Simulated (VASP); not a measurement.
# Pt (Im-3m) in VASP: single point with PBEsol

Aim: the single point of Pt with PBEsol.

All numbers are computed with VASP 6.6.1; they aren't measurements. Logs are shortened: lines on timing, memory, paths and dates and some standing lists are left out, and cuts for length are marked.

**1. The cell of the first run**

It takes space group Im-3m (No. 229, cubic). The conventional cell has a = 3.121 Å, b = 3.121 Å, c = 3.121 Å, α = 90.00°, β = 90.00°, γ = 90.00°. Pt (site symmetry m-3m) has 14 Pt at 2.70 to 3.12 Å within 3.6 Å.

This isn't the form of Pt at room conditions, which is fcc.

**2. Single point, PBEsol**

INCAR

```
SYSTEM = Pt
PREC = Accurate
ENCUT = 500
EDIFF = 1E-6
ISMEAR = 0
SIGMA = 0.1
LREAL = .False.
LASPH = .True.
NELM = 120
ALGO = Normal
ISIF = 2
LWAVE = .False.
LCHARG = .True.
GGA = PS
LELF = .True.
LVHAR = .True.
NBANDS = 11
GGA_COMPAT = .False.
```

KPOINTS

```
Automatic mesh
0
Gamma
  28 28 28
  0 0 0
```

POSCAR

```
Pt
1.0
   -1.5603896167      1.5603896167      1.5603896167
    1.5603896167     -1.5603896167      1.5603896167
    1.5603896167      1.5603896167     -1.5603896167
Pt
1
Direct
    0.0000000000      0.0000000000      0.0000000000
```

Potentials or basis: VASP PAW PBE potentials, release 64 (Pt).

Command:

```bash
$ cat potpaw_PBE.64/Pt/POTCAR > POTCAR
$ mpirun -np 1 vasp_std > vasp.out
```

OUTCAR:

```text
SYSTEM = Pt
   PREC = Accurate
   ENCUT = 500
   EDIFF = 1E-6
   ISMEAR = 0
   LREAL = .False.
   LASPH = .True.
   NELM = 120
   ISIF = 2
   GGA = PS

 ion  position               nearest neighbor table
   1  0.000  0.000  0.000-

  LATTYP: Found a body centered cubic cell.
 ALAT       =     3.1207792334

  Lattice vectors:

 A1 = (  -1.5603896167,   1.5603896167,   1.5603896167)
 A2 = (   1.5603896167,  -1.5603896167,   1.5603896167)
 A3 = (   1.5603896167,   1.5603896167,  -1.5603896167)

Analysis of symmetry for initial positions (statically):
=====================================================================
 Subroutine PRICEL returns:
 Original cell was already a primitive cell.

 Routine SETGRP: Setting up the symmetry group for a
 body centered cubic supercell.

 Subroutine GETGRP returns: Found 48 space group operations
 (whereof 48 operations were pure point group operations)
 out of a pool of 48 trial point group operations.

The static configuration has the point symmetry O_h .

Analysis of symmetry for dynamics (positions and initial velocities):
=====================================================================
 Subroutine PRICEL returns:
 Original cell was already a primitive cell.

 Routine SETGRP: Setting up the symmetry group for a
 body centered cubic supercell.

 Subroutine GETGRP returns: Found 48 space group operations
 (whereof 48 operations were pure point group operations)
 out of a pool of 48 trial point group operations.

The dynamic configuration has the point symmetry O_h .

 Subroutine INISYM returns: Found 48 space group operations
 (whereof 48 operations are pure point group operations),
 and found     1 'primitive' translations

----------------------------------------------------------------------------------------

                                     Primitive cell

  volume of cell :      15.1970

  direct lattice vectors                    reciprocal lattice vectors
    -1.560389617  1.560389617  1.560389617     0.000000000  0.320432791  0.320432791
     1.560389617 -1.560389617  1.560389617     0.320432791  0.000000000  0.320432791
     1.560389617  1.560389617 -1.560389617     0.320432791  0.320432791  0.000000000

  length of vectors
     2.702674096  2.702674096  2.702674096     0.453160399  0.453160399  0.453160399

  position of ions in fractional coordinates (direct lattice)
     0.000000000  0.000000000  0.000000000

  ion indices of the primitive-cell ions
   primitive index   ion index
                 1           1

----------------------------------------------------------------------------------------

 KPOINTS: Automatic mesh

Automatic generation of k-mesh.
 Grid dimensions read from file:
 generate k-points for:   28   28   28

 Generating k-lattice:

  Cartesian coordinates                     Fractional coordinates (reciprocal lattice)
     0.000000000  0.011444028  0.011444028     0.035714286  0.000000000  0.000000000
     0.011444028  0.000000000  0.011444028     0.000000000  0.035714286  0.000000000
     0.011444028  0.011444028  0.000000000     0.000000000  0.000000000  0.035714286

  Length of vectors
     0.016184300  0.016184300  0.016184300

  Shift w.r.t. Gamma in fractional coordinates (k-lattice)
     0.000000000  0.000000000  0.000000000

 Subroutine IBZKPT returns following result:
 ===========================================

 Found    624 irreducible k-points:

 Following reciprocal coordinates:
            Coordinates               Weight
  0.000000  0.000000  0.000000      1.000000
  0.035714  0.000000  0.000000     12.000000
  0.071429  0.000000  0.000000     12.000000
  0.107143  0.000000  0.000000     12.000000
  0.142857  0.000000  0.000000     12.000000
  0.178571  0.000000  0.000000     12.000000
[... 16 lines left out ...]
  0.285714  0.035714  0.000000     48.000000
  0.321429  0.035714  0.000000     48.000000
 [... further k-points ...]
   k-points           NKPTS =    624   k-points in BZ     NKDIM =    624   number of bands    NBANDS=     11
   number of dos      NEDOS =    301   number of ions     NIONS =      1
   total plane-waves  NPLWV =   8000
   dimension x,y,z NGX =    20 NGY =   20 NGZ =   20
   dimension x,y,z NGXF=    40 NGYF=   40 NGZF=   40
   ions per type =               1
   NGX,Y,Z   is equivalent  to a cutoff of  12.30, 12.30, 12.30 a.u.
   NGXF,Y,Z  is equivalent  to a cutoff of  24.60, 24.60, 24.60 a.u.
 SYSTEM =  Pt
   PREC   = accura    normal or accurate (medium, high low for compatibility)
   ISTART =      0    job   : 0-new  1-cont  2-samecut
   ICHARG =      2    charge: 1-file 2-atom 10-const
   ISPIN  =      1    spin polarized calculation?
   LNONCOLLINEAR =      F non collinear calculations
   LSORBIT =      F    spin-orbit coupling
   LASPH  =      T    aspherical Exc in radial PAW
   ENCUT  =  500.0 eV  36.75 Ry    6.06 a.u.   4.93  4.93  4.93*2*pi/ulx,y,z
   NELM   =    120;   NELMIN=  2; NELMDL= -5     # of ELM steps
   EDIFF  = 0.1E-05   stopping-criterion for ELM
   LREAL  =      F    real-space projection
[... 7 lines left out ...]
   TEBEG  =    0.0;   TEEND  =   0.0 temperature during run
   PSTRESS=    0.0 pullay stress
   NELECT =      10.0000    total number of electrons
   NUPDOWN=      -1.0000    fix difference up-down
   EMIN   =  10.00;   EMAX   =-10.00  energy-range for DOS
   EFERMI =   0.00;   METHOD = LEGACY
   ISMEAR =     0;   SIGMA  =   0.10  broadening in eV -4-tet -1-fermi 0-gaus
   EFERMI_NEDOS =   21; number of points for ismear=-14 and -15
   IALGO  =     38    algorithm
   IMIX   =      4    mixing-type and parameters
     AMIX     =   0.40;   BMIX     =  1.00
     AMIX_MAG =   1.60;   BMIX_MAG =  1.00
  volume/ion in A,a.u.               =      15.20       102.55
  Fermi-wavevector in a.u.,A,eV,Ry     =   1.423929  2.690836 27.586831  2.027575
  Thomas-Fermi vector in A             =   2.544475
   LORBIT       =      0    0 simple, 1 ext, 2 COOP (PROOUT), +10 PAW based schemes
   GGA     = PS    functional components
   LHFCALC =     F    Hartree Fock is set to
   AEXX    =    0.0000 exact exchange contribution
   IVDW    =     0    specifies the selected vdW correction
   LEPSILON=     F    determine dielectric tensor
   LRPA    =     F    only Hartree local field effects (RPA)
 non-spin polarized calculation
 Gauss-broadening in eV      SIGMA  =   0.10
  energy-cutoff  :      500.00
  volume of cell :       15.20
 maximum number of plane-waves:       402
   NGX =  9   NGY =  9   NGZ =  9

 number of electron      10.0000000 magnetization

 number of electron       9.9999997 magnetization

 Free energy of the ion-electron system (eV)
  ---------------------------------------------------
  ext. energy  EPLUGINS =         0.00000000
  ---------------------------------------------------
  free energy    TOTEN  =        -6.85535834 eV

  energy without entropy =       -6.85085990  energy(sigma->0) =       -6.85310912

 E-fermi :  10.7072     XC(G=0): -13.5757

 val. band max:       10.7070064167   @ k =   0.4643   0.0357   0.0000
 cond. band min:      10.7130930047   @ k =  -0.4286  -0.4286   0.2857
 fundamental gap:      0.0060865880
 Fermi energy:        10.7071726244

 k-point     1 :       0.0000    0.0000    0.0000
  band No.  band energies     occupation
      1       0.7519      2.00000
      2       7.0231      2.00000
      3       7.0231      2.00000
      4       7.0231      2.00000
      5       9.6831      2.00000
      6       9.6832      2.00000
      7      27.7966      0.00000
      8      27.7966      0.00000
      9      27.7966      0.00000
     10      38.2983      0.00000
     11      38.2983      0.00000

 k-point     2 :       0.0357    0.0000    0.0000
  band No.  band energies     occupation
      1       0.8062      2.00000
      2       7.0009      2.00000
      3       7.0231      2.00000
      4       7.0673      2.00000
      5       9.6529      2.00000
      6       9.6845      2.00000
      7      27.8261      0.00000
      8      27.8524      0.00000
      9      27.8777      0.00000
     10      37.1753      0.00000
     11      37.6625      0.00000

 k-point     3 :       0.0714    0.0000    0.0000
  band No.  band energies     occupation
      1       0.9673      2.00000
      2       6.9360      2.00000
      3       7.0216      2.00000
      4       7.1991      2.00000
      5       9.5700      2.00000
      6       9.6890      2.00000
      7      27.9012      0.00000
      8      27.9944      0.00000
      9      28.1188      0.00000
     10      35.9185      0.00000
     11      36.5556      0.00000

 k-point     4 :       0.1071    0.0000    0.0000
  band No.  band energies     occupation
      1       1.2294      2.00000
      2       6.8331      2.00000
      3       7.0146      2.00000
      4       7.4159      2.00000
      5       9.4559      2.00000
      6       9.6975      2.00000
      7      27.9774      0.00000
      8      28.1387      0.00000
      9      28.5127      0.00000
     10      34.8533      0.00000
     11      35.3485      0.00000
[... 239 lines left out ...]
 k-point    22 :       0.2500    0.0357    0.0000
  band No.  band energies     occupation
      1       3.1703      2.00000
      2       6.1297      2.00000
      3       7.0757      2.00000
      4       9.2078      2.00000
      5       9.3559      2.00000
      6       9.8385      2.00000
      7      24.8368      0.00000
      8      26.5474      0.00000
      9      31.4058      0.00000
     10      31.9080      0.00000
     11      34.4270      0.00000

 k-point    23 :       0.2857    0.0357    0.0000
  band No.  band energies     occupation
      1       3.5039      2.00000
      2       5.9713      2.00000
      3       7.3591      2.00000
      4       9.2888      2.00000
      5       9.8719      2.00000
      6       9.9124      2.00000
      7      23.3534      0.00000
      8      25.9185      0.00000
      9      30.5383      0.00000
     10      32.6278      0.00000
     11      34.6889      0.00000

 k-point    24 :       0.3214    0.0357    0.0000
  band No.  band energies     occupation
      1       3.7048      2.00000
      2       5.8292      2.00000
      3       7.8315      2.00000
      4       9.3940      2.00000
      5       9.9319      2.00000
      6      10.4599      1.99953
      7      21.8573      0.00000
      8      25.3303      0.00000
      9      29.4702      0.00000
     10      33.5497      0.00000
     11      34.9652      0.00000

 [... further k-points ...]

------------------------ aborting loop because EDIFF is reached ----------------------------------------

  FORCE on cell =-STRESS in cart. coord.  units (eV):
  Direction    XX          YY          ZZ          XY          YZ          ZX
  --------------------------------------------------------------------------------------
  -------------------------------------------------------------------------------------
  Total       -0.0247301     -0.0247301     -0.0247301      0.0000000      0.0000000      0.0000000
  in kB       -2.6072187     -2.6072187     -2.6072187      0.0000000      0.0000000      0.0000000
  external PRESSURE =      -2.6072187 kB  Pullay stress =       0.0000000 kB

 VOLUME and BASIS-vectors are now :
 -----------------------------------------------------------------------------
  energy-cutoff  :      500.00
  volume of cell :       15.20
      direct lattice vectors                 reciprocal lattice vectors
    -1.560389617  1.560389617  1.560389617     0.000000000  0.320432791  0.320432791
     1.560389617 -1.560389617  1.560389617     0.320432791  0.000000000  0.320432791
     1.560389617  1.560389617 -1.560389617     0.320432791  0.320432791  0.000000000

 POSITION                                       TOTAL-FORCE (eV/Angst)
 -----------------------------------------------------------------------------------
      0.00000      0.00000      0.00000         0.000000      0.000000      0.000000
 -----------------------------------------------------------------------------------
    total drift:                                0.000000     -0.000000      0.000000

  FREE ENERGIE OF THE ION-ELECTRON SYSTEM (eV)
  ---------------------------------------------------
  free  energy   TOTEN  =        -6.8553583351 eV

  energy  without entropy=       -6.8508599023  energy(sigma->0) =       -6.85310912
```

Run time: 1.8 min. Hardware: 1 thread of Intel Xeon 8481C, shared host; peak memory 0.21 GiB.

What came out:

```
Free energy            : -6.8554 eV
Pressure               : -0.3 GPa
Band gap on the k mesh : zero (bands 5 and 6 overlap by 2.32 eV)
```

Caveat: the PAW data sets were made with another functional, which shifts forces and pressure a little; spin-orbit coupling is left out, which moves the levels of the heavy elements.
